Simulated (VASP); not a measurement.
A run of VASP 6.6.1:

File INCAR:

```
PREC = Accurate ; ENCUT = 400
EDIFF = 1E-6 ; ISMEAR = 0
SIGMA = 0.1 ; LREAL = False
LASPH = True ; NELM = 120
ALGO = Normal ; ISIF = 2
LWAVE = False ; LCHARG = False
LDIPOL = True ; IDIPOL = 3
DIPOL = 0.5 0.5 0.390 ; GGA = PE
IVDW = 12 ; NBANDS = 34
GGA_COMPAT = False ; NELMDL = -8
```

Contents of KPOINTS:

```
Automatic mesh
0
Gamma
  12 12 1
```

POSCAR

```
NbTeS
1.0
    3.4877321078      0.0000000000      0.0000000000
   -1.7438660539      3.0204646069      0.0000000000
    0.0000000000      0.0000000000     24.2555337289
Nb S Te
2 2 2
Direct
    0.0000000000      0.0000000000      0.2662314069
    0.1666666667      0.6666666667      0.5289558097
    0.3333333333      0.6666666667      0.3246457909
    0.5000000000      1.3333333333      0.5873355097
    0.3333333333      0.6666666667      0.1855246745
    0.5000000000      1.3333333333      0.4479360162
```

Potentials or basis: VASP PAW PBE potentials, release 64 (Nb_sv, S, Te).

Command:

```bash
$ cat potpaw_PBE.64/Nb_sv/POTCAR potpaw_PBE.64/S/POTCAR potpaw_PBE.64/Te/POTCAR > POTCAR
$ mpirun -np 1 vasp_std > vasp.out
```

Hardware: 1 thread of Oxide Virtual Turin-like Processor (shared host).

**Question.** How long does it take, and how much memory?

**Answer.** Run time: 19 min on 1 thread of Oxide Virtual Turin-like Processor, with other jobs on the host, peak memory 0.53 GiB. Counts: scf iterations 33, k points 74.
